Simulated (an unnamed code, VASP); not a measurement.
One calculation of KRh, two programs

Contents of INCAR:

```
SYSTEM = KRh
PREC = Accurate
ENCUT = 600
EDIFF = 1E-6
ISMEAR = -1
SIGMA = 0.05
LREAL = .FALSE.
LASPH = .TRUE.
NELM = 60
ALGO = Normal
ISIF = 3
LWAVE = .FALSE.
LCHARG = .FALSE.
IBRION = 2
NSW = 100
EDIFFG = -0.005
```

KPOINTS

```
Automatic mesh
0
G
  9 9 7
  0 0 0
```

File POSCAR:

```
KRh
1.0
    3.5871606308      0.0000000000      0.0000000000
    0.0000000000      3.5871606308      0.0000000000
    0.0000000000      0.0000000000      4.8785384579
K Rh
1 1
Direct
    0.0000000000      0.0000000000      0.0000000000
    0.5000000000      0.5000000000      0.5000000000
```

Input for the unnamed code:

```yaml
crystal:
  lattice:
    - [3.5871606308, 0.0, 0.0]
    - [0.0, 3.5871606308, 0.0]
    - [0.0, 0.0, 4.8785384579]
  atoms:
    - { symbol: K, position: [0.0, 0.0, 0.0] }
    - { symbol: Rh, position: [0.5, 0.5, 0.5] }
kpoints:
  mp_grid: { grid: [9, 9, 7] }
scf:
  occupations: { method: fermi_dirac, width: 0.05 }
hamiltonian:
  xc: lda
  pseudopotentials: { kind: paw }
output:
  forces: true
  stress: true
  write_density: true
  write_potential: true
  elf: true
  volumetric_format: npy
relax:
  f_tol: 0.005
  max_steps: 80
  cell: {}
```

Alike in both runs: task relaxation of cell and atoms; functional LDA; k mesh 9 × 9 × 7; occupations fermi-dirac, width 0.05 eV; no spin polarisation.

```csv
,VASP,unnamed code
version,VASP 6.6.1,unnamed code
potentials or method,"VASP PAW LDA potentials, release 64 (K_sv, Rh_pv)","PAW with the unnamed code's default frozen-core files, scalar-relativistic"
plane-wave cutoff (eV),600,420
valence electrons in the cell,24,26
```

VASP gave:

```
relaxed volume (Å³/atom)                                        : 18.98
relaxed length of the cell vector where the two differ most in proportion (Å) : 2.707
```

Which values does the unnamed code return?

Relaxed volume (Å³/atom): 18.81; relaxed length of the cell vector where the two differ most in proportion (Å): 2.697.

LDA's correlation is that of Perdew and Zunger in VASP and of Perdew and Wang (1992) in the unnamed code. VASP's potentials hold 24 valence electrons a cell and the unnamed code's 26, so a difference there can come from the potentials and not from the codes.

Noted on VASP's run: the volume moved by over 15 %.

Time and hardware:

|  | unnamed code | VASP |
| --- | --- | --- |
| wall time | 57 s | not given |
| run on | 1 thread | 1 core |
| processor | AMD EPYC (Zen 3) | AMD EPYC 7R43 (Zen 3) |
| launch command | `dft run input.yaml --threads 1 --pin off --max-ram 2048MiB --backend cpu --events-out ev --progress --plain --runs-dir out` | `mpirun -np 1 vasp_std > vasp.out` |

Each time is that of a single run on a host shared with other jobs, which can slow it. The unnamed code's time covers its whole relaxation, of 10 steps. The unnamed code was a development build.
